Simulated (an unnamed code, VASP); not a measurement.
Two plane-wave programs on Rb

The input INCAR:

```
SYSTEM = Rb
PREC     = Accurate       ! precision mode
ENCUT    = 520            ! plane-wave cutoff, eV
EDIFF    = 1E-6           ! SCF threshold, eV
ISMEAR   = -1             ! smearing method
SIGMA    = 0.1            ! smearing width, eV
LREAL    = .False.        ! projectors in reciprocal space
LASPH    = .True.         ! aspherical terms in the spheres
NELM     = 80             ! most SCF steps
ALGO     = Normal         ! electronic algorithm
ISIF     = 2              ! what is computed and relaxed
LWAVE    = .False.        ! write WAVECAR
LCHARG   = .False.        ! write CHGCAR
NBANDS   = 16             ! bands
```

File KPOINTS:

```
Automatic mesh
0
Gamma
  10 10 5
  0 0 0
```

The input POSCAR:

```
Rb
1.0
   -3.2849890824      2.6928947651      2.4323363228
    2.6928947651     -3.2849890824      2.4323363228
    6.0428314473      6.0428314473     -3.5167581493
Rb
2
Direct
    0.9563079334      0.0436920666      1.0000000000
    0.7936920666      0.2063079334      0.5000000000
```

Input for the unnamed code:

```yaml
crystal:
  lattice:
    - [-3.2849890824, 2.6928947651, 2.4323363228]
    - [2.6928947651, -3.2849890824, 2.4323363228]
    - [6.0428314473, 6.0428314473, -3.5167581493]
  atoms:
    - { symbol: Rb, position: [0.9563079334, 0.0436920666, 1.0] }
    - { symbol: Rb, position: [0.7936920666, 0.2063079334, 0.5] }
hamiltonian:
  xc: lda
  pseudopotentials:
    kind: paw
    paw:
      Rb: "pseudopotentials/Rb.paw"
basis:
  ecutwfc: 420
  fft_grid_basis: typed
kpoints:
  mp_grid: { grid: [10, 10, 5], shift: [0, 0, 0] }
magnetization:
  spin_polarized: false
scf:
  occupations: { method: fermi_dirac, width: 0.1 }
  lower_state_search: "off"
output:
  stress: true
```

Alike in both runs: task single point; functional LDA; k mesh 10 × 10 × 5; occupations fermi-dirac, width 0.1 eV; no spin polarisation.

|  | VASP | unnamed code |
| --- | --- | --- |
| version | VASP 6.6.1 | unnamed code |
| potentials or method | VASP PAW LDA potentials, release 64 (Rb_sv) | plane waves (420 eV) with PAW, scalar-relativistic |
| plane-wave cutoff (eV) | 520 | 420 |
| valence electrons in the cell | 18 | 18 |

```tsv
	VASP	unnamed code	unnamed code less VASP
pressure (GPa)	-0.1	-0.1	0.00
```

The unnamed code warns that its potentials were made for another functional, while VASP's fit it. LDA's correlation is that of Perdew and Zunger in VASP and of Perdew and Wang (1992) in the unnamed code.
